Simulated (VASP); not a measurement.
# PaSi (Fm-3m) in VASP: notebook, part 2 of 2

VASP 6.6.1.

**3. Single point, PBEsol, collinear spin**

This run uses another cell than the first one, of 23.37 Å³/atom.

Input file INCAR:

```
SYSTEM = PaSi
ALGO     = Normal         ! electronic algorithm
EDIFF    = 1E-6           ! SCF threshold, eV
ENCUT    = 520            ! plane-wave cutoff, eV
GGA      = PS             ! functional
ISIF     = 2              ! what is computed and relaxed
ISMEAR   = 0              ! smearing method
ISPIN    = 2              ! spin polarisation
LASPH    = .True.         ! aspherical terms in the spheres
LCHARG   = .False.        ! write CHGCAR
LMAXMIX  = 6              ! l up to which the mixer works
LORBIT   = 11             ! projections on sites
LREAL    = .False.        ! projectors in reciprocal space
LWAVE    = .False.        ! write WAVECAR
MAGMOM   = 0.05 0         ! initial moments
NBANDS   = 20             ! bands
NELM     = 150            ! most SCF steps
PREC     = Accurate       ! precision mode
SIGMA    = 0.05           ! smearing width, eV
```

Input file KPOINTS:

```
k-points
0
Gamma
  10 10 10
  0 0 0
```

Input file POSCAR:

```
PaSi
1.0
    0.0000000000      2.8591182890      2.8591182890
    2.8591182890      0.0000000000      2.8591182890
    2.8591182890      2.8591182890      0.0000000000
Pa Si
1 1
Direct
    0.5000000000      0.5000000000      0.5000000000
    0.0000000000      0.0000000000      0.0000000000
```

Potentials or basis: VASP PAW PBE potentials, release 64 (Pa, Si).

Launch:

```bash
$ cat potpaw_PBE.64/Pa/POTCAR potpaw_PBE.64/Si/POTCAR > POTCAR
$ mpirun -np 1 vasp_std > vasp.out
```

OUTCAR:

```text
SYSTEM = PaSi
   EDIFF = 1E-6
   ENCUT = 520
   GGA = PS
   ISIF = 2
   ISMEAR = 0
   ISPIN = 2
   LASPH = .True.
   LORBIT = 11
   LREAL = .False.
   NELM = 150
   PREC = Accurate

 ion  position               nearest neighbor table
   1  0.500  0.500  0.500-   2 2.86   2 2.86   2 2.86   2 2.86   2 2.86   2 2.86
   2  0.000  0.000  0.000-   1 2.86   1 2.86   1 2.86   1 2.86   1 2.86   1 2.86

  LATTYP: Found a face centered cubic cell.
 ALAT       =     5.7182365780

  Lattice vectors:

 A1 = (   0.0000000000,   2.8591182890,   2.8591182890)
 A2 = (   2.8591182890,   0.0000000000,   2.8591182890)
 A3 = (   2.8591182890,   2.8591182890,   0.0000000000)

Analysis of symmetry for initial positions (statically):
=====================================================================
 Subroutine PRICEL returns:
 Original cell was already a primitive cell.

 Routine SETGRP: Setting up the symmetry group for a
 face centered cubic supercell.

 Subroutine GETGRP returns: Found 48 space group operations
 (whereof 48 operations were pure point group operations)
 out of a pool of 48 trial point group operations.

The static configuration has the point symmetry O_h .

Analysis of symmetry for dynamics (positions and initial velocities):
=====================================================================
 Subroutine PRICEL returns:
 Original cell was already a primitive cell.

 Routine SETGRP: Setting up the symmetry group for a
 face centered cubic supercell.

 Subroutine GETGRP returns: Found 48 space group operations
 (whereof 48 operations were pure point group operations)
 out of a pool of 48 trial point group operations.

The dynamic configuration has the point symmetry O_h .

Analysis of structural, dynamic, and magnetic symmetry:
=====================================================================
 Subroutine PRICEL returns:
 Original cell was already a primitive cell.

 Routine SETGRP: Setting up the symmetry group for a
 face centered cubic supercell.

[... 150 lines left out ...]
  free energy    TOTEN  =       -16.63800789 eV

  energy without entropy =      -16.63509457  energy(sigma->0) =      -16.63655123

 E-fermi :   8.9059     XC(G=0): -11.0255

 val. band max:        8.9039544090   @ k =   0.5000   0.2000   0.0000
 cond. band min:       8.9325959771   @ k =   0.3000   0.0000   0.0000
 fundamental gap:      0.0286415681
 Fermi energy:         8.9058806703

 spin component 1

 k-point     1 :       0.0000    0.0000    0.0000
  band No.  band energies     occupation
      1     -33.1955      1.00000
      2      -9.2446      1.00000
      3      -9.2446      1.00000
      4      -9.2446      1.00000
      5       0.3123      1.00000
      6       8.2899      1.00000
[... 541 lines left out ...]
     19      15.1141      0.00000
     20      16.2222      0.00000

 [... further k-points ...]

 spin component 2

 k-point     1 :       0.0000    0.0000    0.0000
  band No.  band energies     occupation
      1     -33.1954      1.00000
      2      -9.2446      1.00000
      3      -9.2446      1.00000
      4      -9.2446      1.00000
      5       0.3124      1.00000
      6       8.2899      1.00000
[... 541 lines left out ...]
     19      15.1140      0.00000
     20      16.2222      0.00000

 [... further k-points ...]

------------------------ aborting loop because EDIFF is reached ----------------------------------------

  FORCE on cell =-STRESS in cart. coord.  units (eV):
  Direction    XX          YY          ZZ          XY          YZ          ZX
  --------------------------------------------------------------------------------------
  -------------------------------------------------------------------------------------
  Total       -0.0530646     -0.0530646     -0.0530646      0.0000000      0.0000000     -0.0000000
  in kB       -1.8188181     -1.8188181     -1.8188181      0.0000000      0.0000000     -0.0000000
  external PRESSURE =      -1.8188181 kB  Pullay stress =       0.0000000 kB

 VOLUME and BASIS-vectors are now :
 -----------------------------------------------------------------------------
  energy-cutoff  :      520.00
  volume of cell :       46.74
      direct lattice vectors                 reciprocal lattice vectors
     0.000000000  2.859118289  2.859118289    -0.174879088  0.174879088  0.174879088
     2.859118289  0.000000000  2.859118289     0.174879088 -0.174879088  0.174879088
     2.859118289  2.859118289  0.000000000     0.174879088  0.174879088 -0.174879088

 POSITION                                       TOTAL-FORCE (eV/Angst)
 -----------------------------------------------------------------------------------
      2.85912      2.85912      2.85912         0.000000      0.000000      0.000000
      0.00000      0.00000      0.00000        -0.000000     -0.000000     -0.000000
 -----------------------------------------------------------------------------------
    total drift:                               -0.000000     -0.000000      0.000000

  FREE ENERGIE OF THE ION-ELECTRON SYSTEM (eV)
  ---------------------------------------------------
  free  energy   TOTEN  =       -16.6380078950 eV

  energy  without entropy=      -16.6350945722  energy(sigma->0) =      -16.63655123

 total charge

# of ion       s       p       d       f       tot
--------------------------------------------------
    1        2.169   5.950   1.372   1.088  10.579
    2        0.805   0.967   0.000   0.000   1.771
--------------------------------------------------
tot          2.974   6.916   1.372   1.088  12.350

 magnetization (x)

# of ion       s       p       d       f       tot
--------------------------------------------------
    1       -0.000  -0.000  -0.000   0.000   0.000
    2       -0.000  -0.000   0.000   0.000  -0.000
--------------------------------------------------
tot         -0.000  -0.000  -0.000   0.000   0.000
```

OSZICAR:

```text
N       E                     dE             d eps       ncg     rms          rms(c)
DAV:   1     0.126921621107E+03    0.12692E+03   -0.64790E+03  3768   0.797E+02
DAV:   2    -0.410760249985E+00   -0.12733E+03   -0.11587E+03  3940   0.202E+02
DAV:   3    -0.155933420131E+02   -0.15183E+02   -0.14532E+02  4604   0.731E+01
DAV:   4    -0.170723321482E+02   -0.14790E+01   -0.14697E+01  6000   0.195E+01
DAV:   5    -0.170859882539E+02   -0.13656E-01   -0.13651E-01  4924   0.168E+00    0.423E+01
DAV:   6    -0.166915167465E+02    0.39447E+00   -0.20384E+00  5804   0.824E+00    0.270E+01
DAV:   7    -0.167085705127E+02   -0.17054E-01   -0.70551E-01  5136   0.624E+00    0.821E+00
DAV:   8    -0.166376469333E+02    0.70924E-01   -0.23828E-01  5148   0.314E+00    0.497E-01
DAV:   9    -0.166379935080E+02   -0.34657E-03   -0.95570E-03  4496   0.508E-01    0.544E-01
DAV:  10    -0.166380206334E+02   -0.27125E-04   -0.33580E-04  5936   0.110E-01    0.419E-01
DAV:  11    -0.166380139729E+02    0.66605E-05   -0.76953E-06  4764   0.179E-02    0.407E-01
DAV:  12    -0.166380353389E+02   -0.21366E-04   -0.21578E-04  4332   0.973E-02    0.891E-02
DAV:  13    -0.166380253882E+02    0.99507E-05   -0.80921E-06  4652   0.198E-02    0.610E-02
DAV:  14    -0.166380208756E+02    0.45126E-05   -0.14670E-06  3236   0.728E-03    0.541E-02
DAV:  15    -0.166380077213E+02    0.13154E-04   -0.26967E-05  4536   0.302E-02    0.828E-03
DAV:  16    -0.166380078950E+02   -0.17365E-06   -0.12370E-06  3460   0.617E-03
   1 F= -.16638008E+02 E0= -.16636551E+02  d E =-.291332E-02  mag=     0.0000
```

stdout:

```text
POSCAR found type information on POSCAR PaSi
 POSCAR found :  2 types and       2 ions
 scaLAPACK will be used
 -----------------------------------------------------------------------------
|                                                                             |
|                                                                             |
|     You enforced a specific xc type in the INCAR file but a different       |
|     I HOPE YOU KNOW WHAT YOU ARE DOING!                                     |
|                                                                             |
 -----------------------------------------------------------------------------

 LDA part: xc-table for (Slater+PW92), standard interpolation
 POSCAR, INCAR and KPOINTS ok, starting setup
 FFT: planning ... GRIDC
 FFT: planning ... GRID_SOFT
 FFT: planning ... GRID
 WAVECAR not read
 entering main loop
```

Wall time 89 s (1 thread of Intel Xeon Platinum 8259CL at 2.50GHz (Skylake/Cascade Lake), shared host); peak memory 0.24 GiB.

What came out:

| Item | Value |
| --- | --- |
| Free energy | -16.6380 eV |
| Pressure | -0.2 GPa |
| Net moment | 0.00 μB per cell |
| Valence electrons inside the program's atomic spheres | Pa 10.58; Si 1.77 |

Levels at points of the mesh, in eV from the Fermi level:
Spin up:
```tsv
k point	band 7	band 8	band 9	band 10	band 11	band 12
(0.00, 0.00, 0.00)	-0.62	-0.62	0.36	0.53	0.53	0.53
(0.50, 0.00, 0.00)	-1.96	-1.96	0.36	0.56	0.56	1.06
(0.50, 0.50, 0.00)	-0.38	-0.38	-0.32	0.78	0.95	1.00
```
Spin down:
```
           k point  band 5  band 6  band 7  band 8  band 9  band 10  band 11  band 12  band 13  band 14
(0.00, 0.00, 0.00)   -8.59   -0.62   -0.62   -0.62    0.36     0.53     0.53     0.53     1.37     1.37
(0.50, 0.00, 0.00)   -5.26   -4.22   -1.96   -1.96    0.36     0.56     0.56     1.06     1.06     1.33
(0.50, 0.50, 0.00)   -7.44   -1.71   -0.38   -0.38   -0.32     0.78     0.95     1.00     1.00     1.24
```

Caveat: the PAW data sets were made with another functional, which shifts forces and pressure a little; spin-orbit coupling is left out, which moves the levels of the heavy elements.
